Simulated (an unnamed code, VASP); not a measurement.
**MnAl3: VASP beside the unnamed code**

INCAR

```
PREC = Accurate ; ENCUT = 520
EDIFF = 1E-7 ; ISMEAR = 0
SIGMA = 0.1 ; LREAL = False
LASPH = True ; NELM = 150
ALGO = Normal ; ISIF = 2
LWAVE = False ; LCHARG = True
ISPIN = 2 ; MAGMOM = 0 0 0 4
LORBIT = 11 ; LMAXMIX = 4
GGA = PS ; LELF = True
LVHAR = True ; NBANDS = 23
```

Contents of KPOINTS:

```
regular mesh
0
Gamma
  12 12 12
```

POSCAR

```
MnAl3
1.0
    0.0000000000      3.0078250317      3.0078250317
    3.0078250317      0.0000000000      3.0078250317
    3.0078250317      3.0078250317      0.0000000000
Al Mn
3 1
Direct
    0.2500000000      0.2500000000      0.2500000000
    0.7500000000      0.7500000000      0.7500000000
    0.5000000000      0.5000000000      0.5000000000
    0.0000000000      0.0000000000      0.0000000000
```

Input for the unnamed code:

```yaml
crystal:
  lattice:
    - [0.0, 3.0078250287, 3.0078250287]
    - [3.0078250287, 0.0, 3.0078250287]
    - [3.0078250287, 3.0078250287, 0.0]
  atoms:
    - { symbol: Al, position: [0.25, 0.25, 0.25] }
    - { symbol: Al, position: [0.75, 0.75, 0.75] }
    - { symbol: Al, position: [0.5, 0.5, 0.5] }
    - { symbol: Mn, position: [0.0, 0.0, 0.0], spin: 4.0 }
basis:
  ecutwfc: 420
kpoints:
  mp_grid: { grid: [12, 12, 12] }
hamiltonian:
  xc: pbesol
scf:
  occupations: { method: gaussian, width: 0.1 }
  lower_state_search: "off"
output:
  forces: true
  stress: true
  eigenvalues: true
  populations: true
magnetization:
  spin_polarized: true
```

Alike in both runs: task single point; functional PBEsol; k mesh 12 × 12 × 12; occupations gaussian, width 0.1 eV; collinear spin.

|  | VASP | unnamed code |
| --- | --- | --- |
| version | VASP 6.6.1 | unnamed code |
| potentials or method | VASP PAW PBE potentials, release 64 (Al, Mn_pv) | scalar-relativistic, plane waves, PAW |
| plane-wave cutoff (eV) | 520 | 420 |
| valence electrons in the cell | 22 | 24 |

```tsv
	VASP	unnamed code	unnamed code less VASP
gap on the k mesh at the Fermi level (eV)	none	none	-
pressure (GPa)	0.1	0.0	-0.13
net moment per atom (μB)	0.35	0.35	+0.001
size of the moment on the site where the two differ most (μB)	1.37	1.35	-0.018
```

VASP's potentials were made for PBE, not for PBEsol. Site moments also hang on the region over which each program counts them. A gap of «none» marks a metal or a gap that the smearing closes. With one functional, cell and mesh, what is left measures potentials, basis and numerics. VASP's potentials hold 22 valence electrons a cell and the unnamed code's 24, so a difference there can come from the potentials and not from the codes.

Time and hardware:

- unnamed code: 13 s of wall time on 1 thread of an Arm Neoverse V1, started by `dft run input.yaml --threads 1 --pin off --max-ram 2560MiB --backend cpu --events-out ev --progress --plain --runs-dir out`.

Each run was timed once on a host shared with other jobs, which can slow it. A run may also have computed things that aren't shown. The unnamed code was a development build. These times show the scale of the cost.
